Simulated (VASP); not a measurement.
Write the native input for VASP 6.6.1 that does the following.

* Task: single point
* Functional: PBE
* Dispersion: D4
* Potentials or basis: VASP PAW PBE potentials, release 64 (V_sv)
* Cutoff: 500 eV
* k mesh: 11 × 11 × 11, shifted
* Occupations: fermi-dirac, width 0.05 eV
* Spin: collinear spin, ferromagnetic start
* Starting moments: [1.5] μB
* Dipole correction: no
* Further INCAR settings: ALGO = Normal; EDIFF = 1e-06; NBANDS = 16

The structure of V lies in POSCAR:

```
V
1.0
   -1.5143500000      1.5143500000      1.5143500000
    1.5143500000     -1.5143500000      1.5143500000
    1.5143500000      1.5143500000     -1.5143500000
V
1
Direct
    0.0000000000      0.0000000000      0.0000000000
```

One way to write it, as run:

INCAR

```
PREC = Accurate
ENCUT = 500
EDIFF = 1E-6
ISMEAR = -1
SIGMA = 0.05
LREAL = False
LASPH = True
NELM = 200
ALGO = Normal
ISIF = 2
LWAVE = False
LCHARG = False
ISPIN = 2
MAGMOM = 1.5
LORBIT = 11
LMAXMIX = 4
GGA = PE
IVDW = 13
NBANDS = 16
GGA_COMPAT = False
```

KPOINTS

```
Automatic mesh
0
Gamma
  11 11 11
  0.5 0.5 0.5
```

Potentials or basis: VASP PAW PBE potentials, release 64 (V_sv).

Launch:

```console
$ cat potpaw_PBE.64/V_sv/POTCAR > POTCAR
$ mpirun -np 1 vasp_std > vasp.out
```

Results of the run:

```
Pressure                                              : -8.8 GPa
Net moment                                            : 0.00 μB per cell
Valence electrons inside the program's atomic spheres : V 11.60
Dispersion energy per atom                            : -0.318 eV
```

Caveat: the cell stands under tension; the moments typed at the start vanished in this run.

It took 25 s on 1 thread of Intel Xeon 8481C, on a shared host, peak memory 0.14 GiB.
